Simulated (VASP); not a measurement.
# Be7Br (Fm-3m) in VASP: a series of runs

Be7Br is run at these levels: PBE; tasks: single point, relaxation of cell and atoms.

Everything below comes from runs of VASP 6.6.1. Logs are shortened: lines on timing, memory, paths and dates and some standing lists are left out, and cuts for length are marked.

## Step 1: The cell of the first run

The structure is cubic, space group Fm-3m (No. 225). Conventional cell: a = 6.959 Å, b = 6.959 Å, c = 6.959 Å, α = 90.00°, β = 90.00°, γ = 90.00°. Within 3.2 Å of Be (site symmetry mmm) lie 10 Be at 2.46 Å and 2 Br at 2.46 Å. Be (site symmetry m-3m) has 12 Be at 2.46 Å within 3.2 Å. Within 3.2 Å of Br (site symmetry m-3m) lie 12 Be at 2.46 Å.

The cell was generated, and may not be a known phase.

## Step 2: Single point, PBE

INCAR reads:

```
PREC = Accurate
ENCUT = 520
EDIFF = 1E-6
ISMEAR = 0
SIGMA = 0.1
LREAL = False
LASPH = True
NELM = 60
ALGO = Normal
ISIF = 2
LWAVE = False
LCHARG = False
GGA = PE
NBANDS = 20
```

KPOINTS reads:

```
regular mesh
0
Gamma
  10 10 10
```

POSCAR reads:

```
Be7Br
1.0
    0.0000000000      3.4797020906      3.4797020906
    3.4797020906      0.0000000000      3.4797020906
    3.4797020906      3.4797020906      0.0000000000
Be Br
7 1
Direct
    0.5000000000      0.0000000000      0.0000000000
    0.0000000000      0.5000000000      0.5000000000
    0.0000000000      0.5000000000      0.0000000000
    0.5000000000      0.0000000000      0.5000000000
    0.0000000000      0.0000000000      0.5000000000
    0.5000000000      0.5000000000      0.0000000000
    0.5000000000      0.5000000000      0.5000000000
    0.0000000000      0.0000000000      0.0000000000
```

Potentials or basis: VASP PAW PBE potentials, release 64 (Be, Br).

The run is started by

```sh
$ cat potpaw_PBE.64/Be/POTCAR potpaw_PBE.64/Br/POTCAR > POTCAR
$ mpirun -np 1 vasp_std > vasp.out
```

OUTCAR:

```text
PREC = Accurate
   ENCUT = 520
   EDIFF = 1E-6
   ISMEAR = 0
   LREAL = False
   LASPH = True
   NELM = 60
   ISIF = 2
   GGA = PE

 ion  position               nearest neighbor table
   1  0.500  0.000  0.000-   8 2.46   8 2.46
   2  0.000  0.500  0.500-   8 2.46   8 2.46
   3  0.000  0.500  0.000-   8 2.46   8 2.46
   4  0.500  0.000  0.500-   8 2.46   8 2.46
   5  0.000  0.000  0.500-   8 2.46   8 2.46
   6  0.500  0.500  0.000-   8 2.46   8 2.46
   7  0.500  0.500  0.500-
   8  0.000  0.000  0.000-   1 2.46   3 2.46   5 2.46   2 2.46   4 2.46   5 2.46   2 2.46   3 2.46
                             6 2.46   1 2.46   4 2.46   6 2.46

  LATTYP: Found a face centered cubic cell.
 ALAT       =     6.9594041812

  Lattice vectors:

 A1 = (   0.0000000000,   3.4797020906,   3.4797020906)
 A2 = (   3.4797020906,   0.0000000000,   3.4797020906)
 A3 = (   3.4797020906,   3.4797020906,   0.0000000000)

Analysis of symmetry for initial positions (statically):
=====================================================================
 Subroutine PRICEL returns:
 Original cell was already a primitive cell.

 Routine SETGRP: Setting up the symmetry group for a
 face centered cubic supercell.

 Subroutine GETGRP returns: Found 48 space group operations
 (whereof 48 operations were pure point group operations)
 out of a pool of 48 trial point group operations.

The static configuration has the point symmetry O_h .

Analysis of symmetry for dynamics (positions and initial velocities):
=====================================================================
 Subroutine PRICEL returns:
 Original cell was already a primitive cell.

 Routine SETGRP: Setting up the symmetry group for a
 face centered cubic supercell.

 Subroutine GETGRP returns: Found 48 space group operations
 (whereof 48 operations were pure point group operations)
 out of a pool of 48 trial point group operations.

The dynamic configuration has the point symmetry O_h .

 Subroutine INISYM returns: Found 48 space group operations
 (whereof 48 operations are pure point group operations),
 and found     1 'primitive' translations

----------------------------------------------------------------------------------------

                                     Primitive cell

  volume of cell :      84.2667

  direct lattice vectors                    reciprocal lattice vectors
     0.000000000  3.479702091  3.479702091    -0.143690462  0.143690462  0.143690462
     3.479702091  0.000000000  3.479702091     0.143690462 -0.143690462  0.143690462
     3.479702091  3.479702091  0.000000000     0.143690462  0.143690462 -0.143690462

  length of vectors
     4.921041890  4.921041890  4.921041890     0.248879180  0.248879180  0.248879180

  position of ions in fractional coordinates (direct lattice)
     0.500000000  0.000000000  0.000000000
     0.000000000  0.500000000  0.500000000
     0.000000000  0.500000000  0.000000000
     0.500000000  0.000000000  0.500000000
     0.000000000  0.000000000  0.500000000
     0.500000000  0.500000000  0.000000000
     0.500000000  0.500000000  0.500000000
     0.000000000  0.000000000  0.000000000

  ion indices of the primitive-cell ions
   primitive index   ion index
                 1           1
                 2           2
                 3           3
                 4           4
                 5           5
                 6           6
                 7           7
                 8           8

----------------------------------------------------------------------------------------

 KPOINTS: regular mesh

Automatic generation of k-mesh.
 Grid dimensions read from file:
 generate k-points for:   10   10   10

 Generating k-lattice:

  Cartesian coordinates                     Fractional coordinates (reciprocal lattice)
    -0.014369046  0.014369046  0.014369046     0.100000000  0.000000000  0.000000000
     0.014369046 -0.014369046  0.014369046     0.000000000  0.100000000  0.000000000
     0.014369046  0.014369046 -0.014369046     0.000000000  0.000000000  0.100000000

  Length of vectors
     0.024887918  0.024887918  0.024887918

  Shift w.r.t. Gamma in fractional coordinates (k-lattice)
     0.000000000  0.000000000  0.000000000

 Subroutine IBZKPT returns following result:
 ===========================================

 Found     47 irreducible k-points:

 Following reciprocal coordinates:
            Coordinates               Weight
  0.000000  0.000000  0.000000      1.000000
  0.100000  0.000000  0.000000      8.000000
  0.200000  0.000000  0.000000      8.000000
  0.300000  0.000000  0.000000      8.000000
  0.400000  0.000000  0.000000      8.000000
  0.500000  0.000000  0.000000      4.000000
[... 16 lines left out ...]
  0.300000  0.300000  0.000000      6.000000
  0.400000  0.300000  0.000000     24.000000
 [... further k-points ...]
   k-points           NKPTS =     47   k-points in BZ     NKDIM =     47   number of bands    NBANDS=     20
   number of dos      NEDOS =    301   number of ions     NIONS =      8
   total plane-waves  NPLWV =  64000
   dimension x,y,z NGX =    40 NGY =   40 NGZ =   40
   dimension x,y,z NGXF=    80 NGYF=   80 NGZF=   80
   ions per type =               7   1
   NGX,Y,Z   is equivalent  to a cutoff of  13.51, 13.51, 13.51 a.u.
   NGXF,Y,Z  is equivalent  to a cutoff of  27.03, 27.03, 27.03 a.u.
 SYSTEM =  unknown system
   PREC   = accura    normal or accurate (medium, high low for compatibility)
   ISTART =      0    job   : 0-new  1-cont  2-samecut
   ICHARG =      2    charge: 1-file 2-atom 10-const
   ISPIN  =      1    spin polarized calculation?
   LNONCOLLINEAR =      F non collinear calculations
   LSORBIT =      F    spin-orbit coupling
   LASPH  =      T    aspherical Exc in radial PAW
   ENCUT  =  520.0 eV  38.22 Ry    6.18 a.u.   9.15  9.15  9.15*2*pi/ulx,y,z
   NELM   =     60;   NELMIN=  2; NELMDL= -5     # of ELM steps
   EDIFF  = 0.1E-05   stopping-criterion for ELM
   LREAL  =      F    real-space projection
   EDIFFG = 0.1E-04   stopping-criterion for IOM
   NSW    =      0    number of steps for IOM
   IBRION =     -1    ionic relax: 0-MD 1-quasi-New 2-CG
   NFREE  =      0    steps in history (QN), initial steepest desc. (CG)
   ISIF   =      2    stress and relaxation
   ISYM   =      2    0-nonsym 1-usesym 2-fastsym
   POTIM  = 0.5000    time-step for ionic-motion
   TEBEG  =    0.0;   TEEND  =   0.0 temperature during run
   PSTRESS=    0.0 pullay stress
   NELECT =      21.0000    total number of electrons
   NUPDOWN=      -1.0000    fix difference up-down
   EMIN   =  10.00;   EMAX   =-10.00  energy-range for DOS
   EFERMI =   0.00;   METHOD = LEGACY
   ISMEAR =     0;   SIGMA  =   0.10  broadening in eV -4-tet -1-fermi 0-gaus
   EFERMI_NEDOS =   21; number of points for ismear=-14 and -15
   IALGO  =     38    algorithm
   IMIX   =      4    mixing-type and parameters
     AMIX     =   0.40;   BMIX     =  1.00
     AMIX_MAG =   1.60;   BMIX_MAG =  1.00
  volume/ion in A,a.u.               =      10.53        71.08
  Fermi-wavevector in a.u.,A,eV,Ry     =   1.030218  1.946830 14.440536  1.061349
  Thomas-Fermi vector in A             =   2.164305
   LORBIT       =      0    0 simple, 1 ext, 2 COOP (PROOUT), +10 PAW based schemes
   GGA     = PE    functional components
   LHFCALC =     F    Hartree Fock is set to
   AEXX    =    0.0000 exact exchange contribution
   IVDW    =     0    specifies the selected vdW correction
   LEPSILON=     F    determine dielectric tensor
   LRPA    =     F    only Hartree local field effects (RPA)
 non-spin polarized calculation
 Gauss-broadening in eV      SIGMA  =   0.10
  energy-cutoff  :      520.00
  volume of cell :       84.27
 maximum number of plane-waves:      2288
 NGX is ok and might be reduce to    40

 number of electron      20.9999999 magnetization

 Free energy of the ion-electron system (eV)
  ---------------------------------------------------
  ext. energy  EPLUGINS =         0.00000000
  ---------------------------------------------------
  free energy    TOTEN  =       -22.22454959 eV

  energy without entropy =      -22.21172440  energy(sigma->0) =      -22.21813700

 E-fermi :   6.7911     XC(G=0): -10.2949

 val. band max:        6.7672536997   @ k =   0.4000   0.2000   0.0000
 cond. band min:       6.7999164515   @ k =  -0.4000   0.5000   0.1000
 fundamental gap:      0.0326627518
 Fermi energy:         6.7911108178

 k-point     1 :       0.0000    0.0000    0.0000
  band No.  band energies     occupation
      1     -12.5555      2.00000
      2      -1.8803      2.00000
      3      -1.8803      2.00000
      4      -1.8803      2.00000
      5      -1.2305      2.00000
      6       2.4560      2.00000
[... 12 lines left out ...]
     19      13.6982      0.00000
     20      13.6982      0.00000

 k-point     2 :       0.1000    0.0000    0.0000
  band No.  band energies     occupation
      1     -12.5499      2.00000
      2      -2.2687      2.00000
      3      -1.8751      2.00000
      4      -1.8751      2.00000
      5      -0.7601      2.00000
      6       2.2828      2.00000
[... 12 lines left out ...]
     19      13.2953      0.00000
     20      13.2953      0.00000
[... 465 lines left out ...]
      3      -2.0569      2.00000
      4      -2.0569      2.00000
      5       0.6027      2.00000
      6       1.3951      2.00000
[... 12 lines left out ...]
     19      13.1592      0.00000
     20      13.2911      0.00000

 k-point    24 :       0.4000    0.3000    0.0000
  band No.  band energies     occupation
      1     -12.4933      2.00000
      2      -3.1157      2.00000
      3      -2.1700      2.00000
      4      -2.0749      2.00000
      5       0.5311      2.00000
      6       1.3645      2.00000
[... 12 lines left out ...]
     19      13.0532      0.00000
     20      13.4454      0.00000

 [... further k-points ...]

------------------------ aborting loop because EDIFF is reached ----------------------------------------

  FORCE on cell =-STRESS in cart. coord.  units (eV):
  Direction    XX          YY          ZZ          XY          YZ          ZX
  --------------------------------------------------------------------------------------
  -------------------------------------------------------------------------------------
  Total        0.0210265      0.0210265      0.0210265      0.0000000      0.0000000     -0.0000000
  in kB        0.3997807      0.3997807      0.3997807      0.0000000      0.0000000     -0.0000000
  external PRESSURE =       0.3997807 kB  Pullay stress =       0.0000000 kB

 VOLUME and BASIS-vectors are now :
 -----------------------------------------------------------------------------
  energy-cutoff  :      520.00
  volume of cell :       84.27
      direct lattice vectors                 reciprocal lattice vectors
     0.000000000  3.479702091  3.479702091    -0.143690462  0.143690462  0.143690462
     3.479702091  0.000000000  3.479702091     0.143690462 -0.143690462  0.143690462
     3.479702091  3.479702091  0.000000000     0.143690462  0.143690462 -0.143690462

 POSITION                                       TOTAL-FORCE (eV/Angst)
 -----------------------------------------------------------------------------------
      0.00000      1.73985      1.73985         0.000000     -0.000000     -0.000000
      3.47970      1.73985      1.73985         0.000000      0.000000     -0.000000
      1.73985      0.00000      1.73985        -0.000000      0.000000      0.000000
      1.73985      3.47970      1.73985        -0.000000      0.000000     -0.000000
      1.73985      1.73985      0.00000        -0.000000     -0.000000      0.000000
      1.73985      1.73985      3.47970        -0.000000     -0.000000      0.000000
      3.47970      3.47970      3.47970         0.000000      0.000000      0.000000
      0.00000      0.00000      0.00000         0.000000      0.000000      0.000000
 -----------------------------------------------------------------------------------
    total drift:                                0.000000     -0.000000     -0.000000

  FREE ENERGIE OF THE ION-ELECTRON SYSTEM (eV)
  ---------------------------------------------------
  free  energy   TOTEN  =       -22.2245495929 eV

  energy  without entropy=      -22.2117244022  energy(sigma->0) =      -22.21813700
```

Wall time 88 s (1 thread of Intel Xeon Platinum 8259CL at 2.50GHz (Skylake/Cascade Lake), shared host); peak memory 0.27 GiB.

Results:

```
Free energy            : -22.2245 eV
Pressure               : 0.0 GPa
Band gap on the k mesh : zero (an odd number of electrons rules out a gap without spin polarisation)
```

## Step 3: Relaxation of cell and atoms, PBE

This run uses another cell than the first one, of 10.60 Å³/atom.

INCAR reads:

```
SYSTEM = Be7Br
  PREC = Accurate
  ENCUT = 600
  EDIFF = 1E-6
  ISMEAR = 0
  SIGMA = 0.1
  LREAL = .FALSE.
  LASPH = .TRUE.
  NELM = 80
  ALGO = Normal
  ISIF = 3
  LWAVE = .FALSE.
  LCHARG = .FALSE.
  GGA = PE
  IBRION = 2
  NSW = 100
  EDIFFG = -0.01
```

KPOINTS reads:

```
Automatic mesh
0
G
  10 10 10
  0 0 0
```

Changes to POSCAR since step 2:

```diff
@@ -2,5 +2,5 @@
 1.0
-    0.0000000000      3.4797020906      3.4797020906
-    3.4797020906      0.0000000000      3.4797020906
-    3.4797020906      3.4797020906      0.0000000000
+    0.0000000000      3.4865118746      3.4865118746
+    3.4865118746      0.0000000000      3.4865118746
+    3.4865118746      3.4865118746      0.0000000000
 Be Br
```

Potentials or basis: VASP PAW PBE potentials, release 64 (Be, Br).

The run is started by

```sh
$ cat potpaw_PBE.64/Be/POTCAR potpaw_PBE.64/Br/POTCAR > POTCAR
$ mpirun -np 1 vasp_std > vasp.out
```

Wall time 94 s (1 thread of Intel Xeon Platinum 8259CL at 2.50GHz (Skylake/Cascade Lake), shared host); peak memory 0.28 GiB.

Results (log left out):

| Item | Value |
| --- | --- |
| Free energy | -22.2249 eV |
| Relaxed volume | 10.55 Å³/atom |
| Relaxed cell | a = 4.924 Å, b = 4.924 Å, c = 4.924 Å, α = 60.00°, β = 60.00°, γ = 60.00° |
| Space group after relaxing (to 0.1 Å) | Fm-3m (No. 225) |
| Energy gained by relaxing | 0.1 meV/atom |
| Ionic steps | 2 |
| Pressure after relaxing | -0.1 GPa |
| Band gap on the k mesh | zero (an odd number of electrons rules out a gap without spin polarisation) |

The path:
| step | energy change (eV) | largest force (eV/Å) | pressure (GPa) | volume (Å³) |
| --- | --- | --- | --- | --- |
| 1 | 0.0000 | 0.0000 | -0.43 | 84.76 |
| 2 | -0.0006 | 0.0000 | -0.11 | 84.41 |

Final structure:
```yaml
crystal:
  lattice:
    - [0.00000, 3.48167, 3.48167]
    - [3.48167, 0.00000, 3.48167]
    - [3.48167, 3.48167, 0.00000]
  atoms:
    - { symbol: Be, position: [0.50000, 0.00000, 0.00000] }
    - { symbol: Be, position: [0.00000, 0.50000, 0.50000] }
    - { symbol: Be, position: [0.00000, 0.50000, 0.00000] }
    - { symbol: Be, position: [0.50000, 0.00000, 0.50000] }
    - { symbol: Be, position: [0.00000, 0.00000, 0.50000] }
    - { symbol: Be, position: [0.50000, 0.50000, 0.00000] }
    - { symbol: Be, position: [0.50000, 0.50000, 0.50000] }
    - { symbol: Br, position: [0.00000, 0.00000, 0.00000] }
```

Levels at points of the mesh, in eV from the Fermi level:
```csv
k point,band 8,band 9,band 10,band 11,band 12,band 13,band 14,band 15
"(0.00, 0.00, 0.00)",-2.85,-2.85,-1.55,-1.55,-1.55,1.40,1.40,1.82
"(0.50, 0.00, 0.00)",-3.88,-3.00,-1.34,0.54,0.54,1.23,1.23,4.08
"(0.50, 0.50, 0.00)",-1.79,-1.79,-0.60,-0.07,-0.07,1.34,2.90,2.90
```

The gap in the log of VASP goes by the Fermi energy; the results here count the filled bands.